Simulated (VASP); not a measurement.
Set up this calculation in VASP 6.6.1, as the native input.

```yaml
Task: relaxation of cell and atoms
Functional: PBE
Potentials_or_basis: VASP PAW PBE potentials, release 64 (B, As)
Cutoff: 500 eV
k_mesh: 6 × 6 × 6
Occupations: gaussian, width 0.1 eV
Spin: no spin polarisation
Dipole_correction: no
Further_INCAR_settings: ALGO = Normal; EDIFF = 1e-07; IBRION = 2; EDIFFG = -0.04; NSW = 90; ISIF = 3
```

The structure of BAs2 lies in POSCAR:

```
BAs2
1.0
    4.4852442166      0.0000000000      0.0000000000
   -2.2426221083      3.8843354338      0.0000000000
    0.0000000000      0.0000000000      2.8260849031
B As
1 2
Direct
    0.0000000000      0.0000000000      0.5000000000
    0.3333333333      0.6666666667      0.0000000000
    0.6666666667      0.3333333333      0.0000000000
```

The cell was generated, and may not be a known phase.

One way to write it, as run:

INCAR

```
ALGO = Normal
EDIFF = 1E-7
EDIFFG = -0.04
ENCUT = 500
GGA = PE
GGA_COMPAT = F
IBRION = 2
ISIF = 3
ISMEAR = 0
LASPH = T
LCHARG = F
LREAL = F
LWAVE = F
NELM = 120
NELMIN = 4
NSW = 90
PREC = Accurate
SIGMA = 0.1
```

KPOINTS

```
k-points
0
Gamma
  6 6 6
```

Potentials or basis: VASP PAW PBE potentials, release 64 (B, As).

The run is started by

```sh
$ cat potpaw_PBE.64/B/POTCAR potpaw_PBE.64/As/POTCAR > POTCAR
$ mpirun -np 1 vasp_std > vasp.out
```

Results of the run:

The relaxed volume is 16.59 Å³/atom. The relaxed cell is a = 4.565 Å, b = 4.565 Å, c = 2.757 Å, α = 90.00°, β = 90.00°, γ = 120.00° and the space group after relaxing (to 0.1 Å) is P6/mmm (No. 191). The energy gained by relaxing is 7.0 meV/atom, the ionic steps are 7 and the pressure after relaxing is 0.1 GPa. The band gap on the k mesh is zero (an odd number of electrons rules out a gap without spin polarisation).

Caveat: the k points lie up to 0.38 Å⁻¹ apart in the final cell, too coarse for converged energies and pressures of a metal; an odd number of electrons without spin polarisation forces a metal; a magnetic or distorted state may lie lower.

Wall time 70 s on 1 thread of Intel Xeon 8481C, with other jobs on the host, peak memory 0.18 GiB.
